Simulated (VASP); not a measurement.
# AlN (P6_3mc) in VASP: single point with PBE

Aim: the single point of AlN with PBE.

Everything below comes from runs of VASP 6.6.1. Logs are shortened: lines on timing, memory, paths and dates and some standing lists are left out, and cuts for length are marked.

## (1) The cell of the first run

Symmetry: P6_3mc, No. 186, hexagonal system. The conventional cell has a = 3.130 Å, b = 3.130 Å, c = 5.017 Å, α = 90.00°, β = 90.00°, γ = 120.00°. Al (site symmetry 3m) has 4 N at 1.90 to 1.91 Å within 2.5 Å. Within 2.5 Å of N (site symmetry 3m) lie 4 Al at 1.90 to 1.91 Å.

## (2) Single point, PBE

Contents of INCAR:

```
PREC = Accurate
ENCUT = 600
EDIFF = 1E-6
ISMEAR = 0
SIGMA = 0.02
LREAL = False
LASPH = True
NELM = 120
ALGO = Normal
ISIF = 2
LWAVE = False
LCHARG = False
GGA = PE
NBANDS = 16
GGA_COMPAT = False
```

Contents of KPOINTS:

```
regular mesh
0
Gamma
  9 9 6
```

Contents of POSCAR:

```
AlN
1.0
    3.1297878830      0.0000000000      0.0000000000
   -1.5648939415      2.7104758151      0.0000000000
    0.0000000000      0.0000000000      5.0172016045
Al N
2 2
Direct
    0.3333333333      0.6666666667     -0.0022722723
    0.6666666667      0.3333333333      0.4977277277
    0.3333333333      0.6666666667      0.3792722723
    0.6666666667      0.3333333333      0.8792722723
```

Potentials or basis: VASP PAW PBE potentials, release 64 (Al, N).

Command:

```sh
$ cat potpaw_PBE.64/Al/POTCAR potpaw_PBE.64/N/POTCAR > POTCAR
$ mpirun -np 1 vasp_std > vasp.out
```

OUTCAR:

```text
PREC = Accurate
   ENCUT = 600
   EDIFF = 1E-6
   ISMEAR = 0
   LREAL = False
   LASPH = True
   NELM = 120
   ISIF = 2
   GGA = PE

 ion  position               nearest neighbor table
   1  0.333  0.667  0.998-   4 1.90   4 1.90   4 1.90   3 1.91   2 3.09   2 3.09   2 3.09   2 3.09
                             2 3.09   2 3.09
   2  0.667  0.333  0.498-   3 1.90   3 1.90   3 1.90   4 1.91   1 3.09   1 3.09   1 3.09   1 3.09
                             1 3.09   1 3.09
   3  0.333  0.667  0.379-   2 1.90   2 1.90   2 1.90   1 1.91
   4  0.667  0.333  0.879-   1 1.90   1 1.90   1 1.90   2 1.91

  LATTYP: Found a hexagonal cell.
 ALAT       =     3.1297878830
 C/A-ratio  =     1.6030484467

  Lattice vectors:

 A1 = (   3.1297878830,   0.0000000000,   0.0000000000)
 A2 = (  -1.5648939415,   2.7104758151,   0.0000000000)
 A3 = (   0.0000000000,   0.0000000000,   5.0172016045)

Analysis of symmetry for initial positions (statically):
=====================================================================
 Subroutine PRICEL returns:
 Original cell was already a primitive cell.

 Routine SETGRP: Setting up the symmetry group for a
 hexagonal supercell.

 Subroutine GETGRP returns: Found 12 space group operations
 (whereof  6 operations were pure point group operations)
 out of a pool of 24 trial point group operations.

The static configuration has the point symmetry C_3v.
 The point group associated with its full space group is C_6v.

Analysis of symmetry for dynamics (positions and initial velocities):
=====================================================================
 Subroutine PRICEL returns:
 Original cell was already a primitive cell.

 Routine SETGRP: Setting up the symmetry group for a
 hexagonal supercell.

 Subroutine GETGRP returns: Found 12 space group operations
 (whereof  6 operations were pure point group operations)
 out of a pool of 24 trial point group operations.

The dynamic configuration has the point symmetry C_3v.
 The point group associated with its full space group is C_6v.

 Subroutine INISYM returns: Found 12 space group operations
 (whereof  6 operations are pure point group operations),
 and found     1 'primitive' translations

----------------------------------------------------------------------------------------

                                     Primitive cell

  volume of cell :      42.5620

  direct lattice vectors                    reciprocal lattice vectors
     3.129787883  0.000000000  0.000000000     0.319510471  0.184469456  0.000000000
    -1.564893942  2.710475815  0.000000000     0.000000000  0.368938913  0.000000000
     0.000000000  0.000000000  5.017201605     0.000000000  0.000000000  0.199314295

  length of vectors
     3.129787883  3.129787883  5.017201605     0.368938913  0.368938913  0.199314295

  position of ions in fractional coordinates (direct lattice)
     0.333333333  0.666666667  0.997727728
     0.666666667  0.333333333  0.497727728
     0.333333333  0.666666667  0.379272272
     0.666666667  0.333333333  0.879272272

  ion indices of the primitive-cell ions
   primitive index   ion index
                 1           1
                 2           2
                 3           3
                 4           4

----------------------------------------------------------------------------------------

 KPOINTS: regular mesh

Automatic generation of k-mesh.
 Grid dimensions read from file:
 generate k-points for:    9    9    6

 Generating k-lattice:

  Cartesian coordinates                     Fractional coordinates (reciprocal lattice)
     0.035501163  0.020496606  0.000000000     0.111111111  0.000000000  0.000000000
     0.000000000  0.040993213  0.000000000     0.000000000  0.111111111  0.000000000
     0.000000000  0.000000000  0.033219049     0.000000000  0.000000000  0.166666667

  Length of vectors
     0.040993213  0.040993213  0.033219049

  Shift w.r.t. Gamma in fractional coordinates (k-lattice)
     0.000000000  0.000000000  0.000000000

 Subroutine IBZKPT returns following result:
 ===========================================

 Found     48 irreducible k-points:

 Following reciprocal coordinates:
            Coordinates               Weight
  0.000000  0.000000  0.000000      1.000000
  0.111111 -0.000000  0.000000      6.000000
  0.222222 -0.000000  0.000000      6.000000
  0.333333 -0.000000  0.000000      6.000000
  0.444444 -0.000000  0.000000      6.000000
  0.111111  0.111111  0.000000      6.000000
[... 16 lines left out ...]
  0.333333  0.222222  0.166667     24.000000
  0.333333  0.333333  0.166667      4.000000
 [... further k-points ...]
   k-points           NKPTS =     48   k-points in BZ     NKDIM =     48   number of bands    NBANDS=     16
   number of dos      NEDOS =    301   number of ions     NIONS =      4
   total plane-waves  NPLWV =  31360
   dimension x,y,z NGX =    28 NGY =   28 NGZ =   40
   dimension x,y,z NGXF=    56 NGYF=   56 NGZF=   80
   ions per type =               2   2
   NGX,Y,Z   is equivalent  to a cutoff of  14.87, 14.87, 13.25 a.u.
   NGXF,Y,Z  is equivalent  to a cutoff of  29.75, 29.75, 26.51 a.u.
 SYSTEM =  unknown system
   PREC   = accura    normal or accurate (medium, high low for compatibility)
   ISTART =      0    job   : 0-new  1-cont  2-samecut
   ICHARG =      2    charge: 1-file 2-atom 10-const
   ISPIN  =      1    spin polarized calculation?
   LNONCOLLINEAR =      F non collinear calculations
   LSORBIT =      F    spin-orbit coupling
   LASPH  =      T    aspherical Exc in radial PAW
   ENCUT  =  600.0 eV  44.10 Ry    6.64 a.u.   6.25  6.25 10.02*2*pi/ulx,y,z
   NELM   =    120;   NELMIN=  2; NELMDL= -5     # of ELM steps
   EDIFF  = 0.1E-05   stopping-criterion for ELM
   LREAL  =      F    real-space projection
   EDIFFG = 0.1E-04   stopping-criterion for IOM
   NSW    =      0    number of steps for IOM
   IBRION =     -1    ionic relax: 0-MD 1-quasi-New 2-CG
   NFREE  =      0    steps in history (QN), initial steepest desc. (CG)
   ISIF   =      2    stress and relaxation
   ISYM   =      2    0-nonsym 1-usesym 2-fastsym
   POTIM  = 0.5000    time-step for ionic-motion
   TEBEG  =    0.0;   TEEND  =   0.0 temperature during run
   PSTRESS=    0.0 pullay stress
   NELECT =      16.0000    total number of electrons
   NUPDOWN=      -1.0000    fix difference up-down
   EMIN   =  10.00;   EMAX   =-10.00  energy-range for DOS
   EFERMI =   0.00;   METHOD = LEGACY
   ISMEAR =     0;   SIGMA  =   0.02  broadening in eV -4-tet -1-fermi 0-gaus
   EFERMI_NEDOS =   21; number of points for ismear=-14 and -15
   IALGO  =     38    algorithm
   IMIX   =      4    mixing-type and parameters
     AMIX     =   0.40;   BMIX     =  1.00
     AMIX_MAG =   1.60;   BMIX_MAG =  1.00
  volume/ion in A,a.u.               =      10.64        71.81
  Fermi-wavevector in a.u.,A,eV,Ry     =   1.181519  2.232748 18.993568  1.395988
  Thomas-Fermi vector in A             =   2.317791
   LORBIT       =      0    0 simple, 1 ext, 2 COOP (PROOUT), +10 PAW based schemes
   GGA     = PE    functional components
   LHFCALC =     F    Hartree Fock is set to
   AEXX    =    0.0000 exact exchange contribution
   IVDW    =     0    specifies the selected vdW correction
   LEPSILON=     F    determine dielectric tensor
   LRPA    =     F    only Hartree local field effects (RPA)
 non-spin polarized calculation
 Gauss-broadening in eV      SIGMA  =   0.02
  energy-cutoff  :      600.00
  volume of cell :       42.56
 maximum number of plane-waves:      1448
 NGX is ok and might be reduce to    28

 number of electron      16.0000000 magnetization

 Free energy of the ion-electron system (eV)
  ---------------------------------------------------
  ext. energy  EPLUGINS =         0.00000000
  ---------------------------------------------------
  free energy    TOTEN  =       -29.78356713 eV

  energy without entropy =      -29.78356713  energy(sigma->0) =      -29.78356713

 E-fermi :   6.1375     XC(G=0): -10.8289

 val. band max:        5.9684506557   @ k =   0.0000   0.0000   0.0000
 cond. band min:      10.0155294260   @ k =   0.0000   0.0000   0.0000
 fundamental gap:      4.0470787703
 Fermi energy:         6.1375426156

 k-point     1 :       0.0000    0.0000    0.0000
  band No.  band energies     occupation
      1      -9.1025      2.00000
      2      -7.0185      2.00000
      3       0.0607      2.00000
      4       5.1225      2.00000
      5       5.1225      2.00000
      6       5.7653      2.00000
[... 8 lines left out ...]
     15      18.9377      0.00000
     16      18.9377      0.00000

 k-point     2 :       0.1111   -0.0000    0.0000
  band No.  band energies     occupation
      1      -8.9492      2.00000
      2      -6.9327      2.00000
      3       0.2447      2.00000
      4       4.4256      2.00000
      5       4.9287      2.00000
      6       5.0850      2.00000
[... 8 lines left out ...]
     15      18.8090      0.00000
     16      18.9738      0.00000

 k-point     3 :       0.2222   -0.0000    0.0000
  band No.  band energies     occupation
      1      -8.5146      2.00000
      2      -6.7178      2.00000
      3       0.7788      2.00000
      4       2.9433      2.00000
      5       3.8389      2.00000
      6       4.5289      2.00000
[... 8 lines left out ...]
     15      17.9749      0.00000
     16      18.7832      0.00000

 k-point     4 :       0.3333   -0.0000    0.0000
  band No.  band energies     occupation
      1      -7.8900      2.00000
      2      -6.5101      2.00000
      3       1.5113      2.00000
      4       1.6184      2.00000
      5       2.6764      2.00000
      6       4.1561      2.00000
[... 8 lines left out ...]
     15      17.8696      0.00000
     16      20.1885      0.00000
[... 324 lines left out ...]
 k-point    22 :       0.2222    0.2222    0.1667
  band No.  band energies     occupation
      1      -7.4940      2.00000
      2      -6.5224      2.00000
      3       1.4331      2.00000
      4       1.6720      2.00000
      5       2.9250      2.00000
      6       3.3430      2.00000
[... 8 lines left out ...]
     15      18.0304      0.00000
     16      20.7379      0.00000

 k-point    23 :       0.3333    0.2222    0.1667
  band No.  band energies     occupation
      1      -6.9906      2.00000
      2      -6.5122      2.00000
      3       1.0431      2.00000
      4       1.7015      2.00000
      5       2.5136      2.00000
      6       3.5138      2.00000
[... 8 lines left out ...]
     15      18.6022      0.00000
     16      20.5584      0.00000

 k-point    24 :       0.3333    0.3333    0.1667
  band No.  band energies     occupation
      1      -6.6600      2.00000
      2      -6.6600      2.00000
      3       1.3531      2.00000
      4       1.8357      2.00000
      5       1.8357      2.00000
      6       3.3254      2.00000
[... 8 lines left out ...]
     15      18.9206      0.00000
     16      20.8056      0.00000

 [... further k-points ...]

------------------------ aborting loop because EDIFF is reached ----------------------------------------

  FORCE on cell =-STRESS in cart. coord.  units (eV):
  Direction    XX          YY          ZZ          XY          YZ          ZX
  --------------------------------------------------------------------------------------
  -------------------------------------------------------------------------------------
  Total       -0.0825347     -0.0825347     -0.0671290      0.0000000      0.0000000     -0.0000000
  in kB       -3.1068842     -3.1068842     -2.5269639      0.0000000      0.0000000     -0.0000000
  external PRESSURE =      -2.9135774 kB  Pullay stress =       0.0000000 kB

 VOLUME and BASIS-vectors are now :
 -----------------------------------------------------------------------------
  energy-cutoff  :      600.00
  volume of cell :       42.56
      direct lattice vectors                 reciprocal lattice vectors
     3.129787883  0.000000000  0.000000000     0.319510471  0.184469456  0.000000000
    -1.564893942  2.710475815  0.000000000     0.000000000  0.368938913  0.000000000
     0.000000000  0.000000000  5.017201605     0.000000000  0.000000000  0.199314295

 POSITION                                       TOTAL-FORCE (eV/Angst)
 -----------------------------------------------------------------------------------
     -0.00000      1.80698      5.00580        -0.000000     -0.000000      0.000561
      1.56489      0.90349      2.49720        -0.000000      0.000000      0.000561
     -0.00000      1.80698      1.90289         0.000000      0.000000     -0.000561
      1.56489      0.90349      4.41149        -0.000000      0.000000     -0.000561
 -----------------------------------------------------------------------------------
    total drift:                               -0.000000      0.000000      0.000446

  FREE ENERGIE OF THE ION-ELECTRON SYSTEM (eV)
  ---------------------------------------------------
  free  energy   TOTEN  =       -29.7835671314 eV

  energy  without entropy=      -29.7835671314  energy(sigma->0) =      -29.78356713
```

Run time: 42 s. Hardware: 1 thread of Intel Xeon 8481C, shared host; peak memory 0.19 GiB.

Results:

| Item | Value |
| --- | --- |
| Free energy | -29.7836 eV |
| Pressure | -0.3 GPa |
| Band gap on the k mesh | 4.05 eV |
